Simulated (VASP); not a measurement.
# Si2As in VASP: notebook, part 2 of 2

VASP 6.6.1. Earlier steps stand in the parts before.

## Step 3: Single point, PBE

The input, INCAR:

```
SYSTEM = Si2As
PREC = Accurate ; ENCUT = 500
EDIFF = 1E-6 ; ISMEAR = 0
SIGMA = 0.2 ; LREAL = .False.
LASPH = .True. ; NELM = 120
ALGO = Normal ; ISIF = 2
LWAVE = .False. ; LCHARG = .False.
GGA = PE ; NBANDS = 22
GGA_COMPAT = .False.
```

The input, KPOINTS:

```
regular mesh
0
Gamma
  4 4 3
  0 0 0
```

The input, POSCAR:

```
Si2As
1.0
    4.8758143252      0.0000000027      0.0000000000
   -2.4379071649      4.2225790684      0.0000000000
    0.0000000000      0.0000000000      4.9140548136
Si As
4 2
Direct
    0.3333333333      0.6666666667      0.4998889516
    0.3333333333      0.6666666667      0.0001110484
    0.6666666667      0.3333333333      0.5001110484
    0.6666666667      0.3333333333      0.9998889516
    0.0000000000      0.0000000000      0.0000000000
    0.0000000000      0.0000000000      0.5000000000
```

Potentials or basis: VASP PAW PBE potentials, release 64 (Si, As).

Started as:

```
> cat potpaw_PBE.64/Si/POTCAR potpaw_PBE.64/As/POTCAR > POTCAR
> mpirun -np 1 vasp_std > vasp.out
```

OUTCAR:

```text
SYSTEM = Si2As
   PREC = Accurate
   ENCUT = 500
   EDIFF = 1E-6
   ISMEAR = 0
   LREAL = .False.
   LASPH = .True.
   NELM = 120
   ISIF = 2
   GGA = PE

 ion  position               nearest neighbor table
   1  0.333  0.667  0.500-   2 2.46   2 2.46   6 2.82   6 2.82   6 2.82   3 2.82   3 2.82   3 2.82

   2  0.333  0.667  0.000-   1 2.46   1 2.46   5 2.82   5 2.82   5 2.82   4 2.82   4 2.82   4 2.82

   3  0.667  0.333  0.500-   4 2.46   4 2.46   6 2.82   6 2.82   6 2.82   1 2.82   1 2.82   1 2.82

   4  0.667  0.333  1.000-   3 2.46   3 2.46   5 2.82   5 2.82   5 2.82   2 2.82   2 2.82   2 2.82

   5  0.000  0.000  0.000-   6 2.46   6 2.46   2 2.82   4 2.82   2 2.82   4 2.82   4 2.82   2 2.82

   6  0.000  0.000  0.500-   5 2.46   5 2.46   1 2.82   3 2.82   1 2.82   3 2.82   3 2.82   1 2.82

  LATTYP: Found a hexagonal cell.
 ALAT       =     4.8758143252
 C/A-ratio  =     1.0078428927

  Lattice vectors:

 A1 = (   4.8758143252,   0.0000000027,   0.0000000000)
 A2 = (  -2.4379071649,   4.2225790684,   0.0000000000)
 A3 = (   0.0000000000,   0.0000000000,   4.9140548136)

Analysis of symmetry for initial positions (statically):
=====================================================================
 Subroutine PRICEL returns:
 Original cell was already a primitive cell.

 Routine SETGRP: Setting up the symmetry group for a
 hexagonal supercell.

 Subroutine GETGRP returns: Found 24 space group operations
 (whereof 12 operations were pure point group operations)
 out of a pool of 24 trial point group operations.

The static configuration has the point symmetry D_3d.
 The point group associated with its full space group is D_6h.

Analysis of symmetry for dynamics (positions and initial velocities):
=====================================================================
 Subroutine PRICEL returns:
 Original cell was already a primitive cell.

 Routine SETGRP: Setting up the symmetry group for a
 hexagonal supercell.

 Subroutine GETGRP returns: Found 24 space group operations
 (whereof 12 operations were pure point group operations)
 out of a pool of 24 trial point group operations.

The dynamic configuration has the point symmetry D_3d.
 The point group associated with its full space group is D_6h.

 Subroutine INISYM returns: Found 24 space group operations
 (whereof 12 operations are pure point group operations),
 and found     1 'primitive' translations

----------------------------------------------------------------------------------------

                                     Primitive cell

  volume of cell :     101.1731

  direct lattice vectors                    reciprocal lattice vectors
     4.875814325  0.000000003  0.000000000     0.205093946  0.118411045  0.000000000
    -2.437907165  4.222579068  0.000000000    -0.000000000  0.236822090  0.000000000
     0.000000000  0.000000000  4.914054814     0.000000000  0.000000000  0.203497934

  length of vectors
     4.875814325  4.875814325  4.914054814     0.236822090  0.236822090  0.203497934

  position of ions in fractional coordinates (direct lattice)
     0.333333333  0.666666667  0.499888952
     0.333333333  0.666666667  0.000111048
     0.666666667  0.333333333  0.500111048
     0.666666667  0.333333333  0.999888952
     0.000000000  0.000000000  0.000000000
[... 40 lines left out ...]
  0.250000  0.000000  0.000000      6.000000
  0.500000  0.000000  0.000000      3.000000
  0.250000  0.250000  0.000000      6.000000
  0.000000  0.000000  0.333333      2.000000
  0.250000  0.000000  0.333333     12.000000
  0.500000  0.000000  0.333333      6.000000
  0.250000  0.250000  0.333333     12.000000
   k-points           NKPTS =      8   k-points in BZ     NKDIM =      8   number of bands    NBANDS=     22
   number of dos      NEDOS =    301   number of ions     NIONS =      6
   total plane-waves  NPLWV =  46656
   dimension x,y,z NGX =    36 NGY =   36 NGZ =   36
   dimension x,y,z NGXF=    72 NGYF=   72 NGZF=   72
   ions per type =               4   2
   NGX,Y,Z   is equivalent  to a cutoff of  12.27, 12.27, 12.18 a.u.
   NGXF,Y,Z  is equivalent  to a cutoff of  24.55, 24.55, 24.36 a.u.
 SYSTEM =  Si2As
   PREC   = accura    normal or accurate (medium, high low for compatibility)
   ISTART =      0    job   : 0-new  1-cont  2-samecut
   ICHARG =      2    charge: 1-file 2-atom 10-const
   ISPIN  =      1    spin polarized calculation?
   LNONCOLLINEAR =      F non collinear calculations
   LSORBIT =      F    spin-orbit coupling
   LASPH  =      T    aspherical Exc in radial PAW
   ENCUT  =  500.0 eV  36.75 Ry    6.06 a.u.   8.89  8.89  8.96*2*pi/ulx,y,z
   NELM   =    120;   NELMIN=  2; NELMDL= -5     # of ELM steps
   EDIFF  = 0.1E-05   stopping-criterion for ELM
   LREAL  =      F    real-space projection
   EDIFFG = 0.1E-04   stopping-criterion for IOM
   NSW    =      0    number of steps for IOM
   IBRION =     -1    ionic relax: 0-MD 1-quasi-New 2-CG
   NFREE  =      0    steps in history (QN), initial steepest desc. (CG)
   ISIF   =      2    stress and relaxation
   ISYM   =      2    0-nonsym 1-usesym 2-fastsym
   POTIM  = 0.5000    time-step for ionic-motion
   TEBEG  =    0.0;   TEEND  =   0.0 temperature during run
   PSTRESS=    0.0 pullay stress
   NELECT =      26.0000    total number of electrons
   NUPDOWN=      -1.0000    fix difference up-down
   EMIN   =  10.00;   EMAX   =-10.00  energy-range for DOS
   EFERMI =   0.00;   METHOD = LEGACY
   ISMEAR =     0;   SIGMA  =   0.20  broadening in eV -4-tet -1-fermi 0-gaus
   EFERMI_NEDOS =   21; number of points for ismear=-14 and -15
   IALGO  =     38    algorithm
   IMIX   =      4    mixing-type and parameters
     AMIX     =   0.40;   BMIX     =  1.00
     AMIX_MAG =   1.60;   BMIX_MAG =  1.00
  volume/ion in A,a.u.               =      16.86       113.79
  Fermi-wavevector in a.u.,A,eV,Ry     =   1.040825  1.966874 14.739413  1.083316
  Thomas-Fermi vector in A             =   2.175418
   LORBIT       =      0    0 simple, 1 ext, 2 COOP (PROOUT), +10 PAW based schemes
   GGA     = PE    functional components
   LHFCALC =     F    Hartree Fock is set to
   AEXX    =    0.0000 exact exchange contribution
   IVDW    =     0    specifies the selected vdW correction
   LEPSILON=     F    determine dielectric tensor
   LRPA    =     F    only Hartree local field effects (RPA)
 non-spin polarized calculation
 Gauss-broadening in eV      SIGMA  =   0.20
  energy-cutoff  :      500.00
  volume of cell :      101.17
 maximum number of plane-waves:      2578
 NGX is ok and might be reduce to    36
   NGX = 17   NGY = 17   NGZ = 17

 number of electron      26.0000000 magnetization

 Free energy of the ion-electron system (eV)
  ---------------------------------------------------
  ext. energy  EPLUGINS =         0.00000000
  ---------------------------------------------------
  free energy    TOTEN  =       -28.67282620 eV

  energy without entropy =      -28.61131813  energy(sigma->0) =      -28.64207217

 E-fermi :   7.9982     XC(G=0): -10.7488

 val. band max:        7.9022222984   @ k =   0.0000   0.0000   0.0000
 cond. band min:       8.1270390348   @ k =   0.2500   0.0000   0.3333
 fundamental gap:      0.2248167364
 Fermi energy:         7.9981658178

 k-point     1 :       0.0000    0.0000    0.0000
  band No.  band energies     occupation
      1      -6.7229      2.00000
      2      -1.7956      2.00000
      3      -1.0344      2.00000
      4       0.8066      2.00000
      5       1.3077      2.00000
      6       2.7896      2.00000
[... 189 lines left out ...]
     21      12.8466      0.00000
     22      13.2683      0.00000

------------------------ aborting loop because EDIFF is reached ----------------------------------------

  FORCE on cell =-STRESS in cart. coord.  units (eV):
  Direction    XX          YY          ZZ          XY          YZ          ZX
  --------------------------------------------------------------------------------------
  -------------------------------------------------------------------------------------
  Total        0.2006713      0.2006713      0.1678450      0.0000000     -0.0000000      0.0000000
  in kB        3.1778315      3.1778315      2.6579942      0.0000000     -0.0000000      0.0000000
  external PRESSURE =       3.0045524 kB  Pullay stress =       0.0000000 kB

 VOLUME and BASIS-vectors are now :
 -----------------------------------------------------------------------------
  energy-cutoff  :      500.00
  volume of cell :      101.17
      direct lattice vectors                 reciprocal lattice vectors
     4.875814325  0.000000003  0.000000000     0.205093946  0.118411045  0.000000000
    -2.437907165  4.222579068  0.000000000    -0.000000000  0.236822090  0.000000000
     0.000000000  0.000000000  4.914054814     0.000000000  0.000000000  0.203497934

 POSITION                                       TOTAL-FORCE (eV/Angst)
 -----------------------------------------------------------------------------------
     -0.00000      2.81505      2.45648        -0.000000     -0.000000      0.009294
     -0.00000      2.81505      0.00055        -0.000000      0.000000     -0.009294
      2.43791      1.40753      2.45757         0.000000     -0.000000     -0.009294
      2.43791      1.40753      4.91351         0.000000     -0.000000      0.009294
      0.00000      0.00000      0.00000        -0.000000      0.000000      0.000000
      0.00000      0.00000      2.45703        -0.000000      0.000000      0.000000
 -----------------------------------------------------------------------------------
    total drift:                                0.000000     -0.000000     -0.000000

  FREE ENERGIE OF THE ION-ELECTRON SYSTEM (eV)
  ---------------------------------------------------
  free  energy   TOTEN  =       -28.6728261997 eV

  energy  without entropy=      -28.6113181340  energy(sigma->0) =      -28.64207217
```

Wall time 7.8 s (1 thread of Intel Xeon 6975P-C (Granite Rapids), shared host); peak memory 0.2 GiB.

What came out:

```
Free energy            : -28.6728 eV
Pressure               : 0.3 GPa
Largest force          : 0.009 eV/Å
Band gap on the k mesh : zero (band 13 reaches 8.96 eV, above the bottom of band 14 at 6.15 eV)
```

Forces on the atoms (eV/Å):
```
Si   0.000  0.000  0.009
Si   0.000  0.000 -0.009
Si   0.000  0.000 -0.009
Si   0.000  0.000  0.009
As   0.000  0.000  0.000
As   0.000  0.000  0.000
```

Caveat: the k points lie up to 0.43 Å⁻¹ apart.
